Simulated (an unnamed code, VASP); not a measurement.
# Gd in VASP and in the unnamed code

The input INCAR:

```
SYSTEM = Gd
PREC = Accurate
ENCUT = 600
EDIFF = 1E-7
ISMEAR = -1
SIGMA = 0.08
LREAL = .FALSE.
LASPH = .TRUE.
NELM = 200
ALGO = Normal
ISIF = 3
LWAVE = .FALSE.
LCHARG = .FALSE.
ISPIN = 2
MAGMOM = 7
LORBIT = 11
LMAXMIX = 6
GGA = PS
IBRION = 2
NSW = 60
EDIFFG = -0.005
GGA_COMPAT = .FALSE.
NELMIN = 4
```

Contents of KPOINTS:

```
regular mesh
0
G
  14 14 14
  0 0 0
```

File POSCAR:

```
Gd
1.0
   -1.9718986737      1.9718986737      1.9718986737
    1.9718986737     -1.9718986737      1.9718986737
    1.9718986737      1.9718986737     -1.9718986737
Gd
1
Direct
    0.0000000000      0.0000000000      0.0000000000
```

Input for the unnamed code:

```yaml
crystal:
  lattice:
    - [-1.9718986737, 1.9718986737, 1.9718986737]
    - [1.9718986737, -1.9718986737, 1.9718986737]
    - [1.9718986737, 1.9718986737, -1.9718986737]
  atoms:
    - { symbol: Gd, position: [0.0, 0.0, 0.0], spin: 7.0 }
magnetization:
  spin_polarized: true
kpoints:
  mp_grid: { grid: [14, 14, 14] }
scf:
  occupations: { method: fermi_dirac, width: 0.08 }
hamiltonian:
  xc: pbesol
  pseudopotentials: { kind: paw }
output:
  forces: true
  stress: true
relax:
  f_tol: 0.005
  max_steps: 40
  cell: {}
```

Alike in both runs: task relaxation of cell and atoms; functional PBEsol; k mesh 14 × 14 × 14; occupations fermi-dirac, width 0.08 eV; collinear spin.

|  | VASP | unnamed code |
| --- | --- | --- |
| version | VASP 6.6.1 | unnamed code |
| potentials or method | VASP PAW PBE potentials, release 64 (Gd) | PAW with the unnamed code's default frozen-core files, scalar-relativistic |
| plane-wave cutoff (eV) | 600 | 420 |
| valence electrons in the cell | 18 | 18 |

|  | VASP | unnamed code | unnamed code less VASP |
| --- | --- | --- | --- |
| net moment per atom (μB) | 7.61 | 7.60 | -0.001 |
| size of the moment on the site where the two differ most (μB) | 7.01 | 7.32 | +0.311 |
| relaxed volume (Å³/atom) | 30.99 | 30.97 | -0.015 |
| relaxed length of the cell vector where the two differ most in proportion (Å) | 3.427 | 3.427 | -0.0006 |

VASP's potentials were made for PBE, not for PBEsol. Site moments also hang on the region over which each program counts them.

Spin-orbit coupling is off throughout.

Run times:

|  | VASP | unnamed code |
| --- | --- | --- |
| wall time | not given | 26 s |
| run on | 1 core | 1 thread |
| processor | AMD EPYC 9755 | Arm Neoverse V1 |
| launch command | `mpirun -np 1 vasp_std > vasp.out` | `dft run input.yaml --threads 1 --pin off --max-ram 3072MiB --backend cpu --events-out ev --progress --plain --runs-dir out` |

Each time is that of a single run on a shared host, so it is rough. The unnamed code's time covers its whole relaxation, of 4 steps. The unnamed code was a development build.
